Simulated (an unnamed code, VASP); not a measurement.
SnO3: VASP beside the unnamed code

INCAR

```
PREC = Accurate
ENCUT = 600
EDIFF = 1E-6
ISMEAR = 0
SIGMA = 0.1
LREAL = F
LASPH = T
NELM = 80
ALGO = Normal
ISIF = 3
LWAVE = F
LCHARG = F
GGA = PE
IBRION = 2
NSW = 90
EDIFFG = -0.04
```

The input KPOINTS:

```
regular mesh
0
Gamma
  4 4 4
```

POSCAR

```
SnO3
1.0
    4.9128232100      0.0000000000      0.0000000000
    0.0000000000      4.9128232100      0.0000000000
    0.0000000000      0.0000000000      4.9128232100
Sn O
2 6
Direct
    0.5000000000      0.5000000000      0.5000000000
    0.0000000000      0.0000000000      0.0000000000
    0.1892524700      0.5000000000      0.5000000000
    0.8107475300      0.5000000000      0.5000000000
    0.5000000000      0.1892524700      0.5000000000
    0.5000000000      0.8107475300      0.5000000000
    0.5000000000      0.5000000000      0.1892524700
    0.5000000000      0.5000000000      0.8107475300
```

Input for the unnamed code:

```yaml
crystal:
  lattice:
    - [4.91282321, 0.0, 0.0]
    - [0.0, 4.91282321, 0.0]
    - [0.0, 0.0, 4.91282321]
  atoms:
    - { symbol: Sn, position: [0.5, 0.5, 0.5] }
    - { symbol: Sn, position: [0.0, 0.0, 0.0] }
    - { symbol: O, position: [0.18925247, 0.5, 0.5] }
    - { symbol: O, position: [0.81074753, 0.5, 0.5] }
    - { symbol: O, position: [0.5, 0.18925247, 0.5] }
    - { symbol: O, position: [0.5, 0.81074753, 0.5] }
    - { symbol: O, position: [0.5, 0.5, 0.18925247] }
    - { symbol: O, position: [0.5, 0.5, 0.81074753] }
basis:
  ecutwfc: 420
kpoints:
  mp_grid: { grid: [4, 4, 4] }
hamiltonian:
  xc: pbe
scf:
  occupations: { method: gaussian, width: 0.1 }
  lower_state_search: "off"
output:
  forces: true
  stress: true
  eigenvalues: true
relax:
  adjacent_minimum: "off"
  f_tol: 0.04
  max_steps: 70
  cell: { stress_tol: 0.4 }
```

Alike in both runs: task relaxation of cell and atoms; functional PBE; k mesh 4 × 4 × 4; occupations gaussian, width 0.1 eV; no spin polarisation.

|  | VASP | unnamed code |
| --- | --- | --- |
| version | VASP 6.6.1 | unnamed code |
| potentials or method | VASP PAW PBE potentials, release 64 (Sn_d, O), cutoff 600 eV | scalar-relativistic, plane waves, PAW |
| valence electrons in the cell | 64 | 64 |

The unnamed code gave:

```
gap on the k mesh at the Fermi level, each at its own relaxed structure (eV) : none
relaxed volume (Å³/atom)                                                     : 27.57
relaxed cell length with the largest relative difference (Å)                 : 6.042
```

Task: What did VASP give for the same quantities?

Result: gap on the k mesh at the Fermi level, each at its own relaxed structure (eV): none; relaxed volume (Å³/atom): 24.21; relaxed cell length with the largest relative difference (Å): 5.786.

A gap of «none» marks a metal or a gap that the smearing closes. One of these differences is far larger than is usual between the two programs; its cause wasn't traced.

Noted on VASP's run: the volume moved by over 15 %.

Cost of the runs:

|  | VASP | unnamed code |
| --- | --- | --- |
| wall time | not given | 83 s |
| run on | 1 core | 1 thread |
| processor | Intel Xeon Platinum 8375C (Ice Lake) | Intel Xeon Platinum 8375C (Ice Lake) |
| launch command | `mpirun -np 1 vasp_std > vasp.out` | `dft run input.yaml --threads 1 --pin off --max-ram 2560MiB --backend cpu --events-out ev --progress --plain --runs-dir out` |

Each time is that of a single run on a shared host, so it is rough. The unnamed code's time covers its whole relaxation, of 20 steps. The unnamed code was a development build. These times show the scale of the cost.
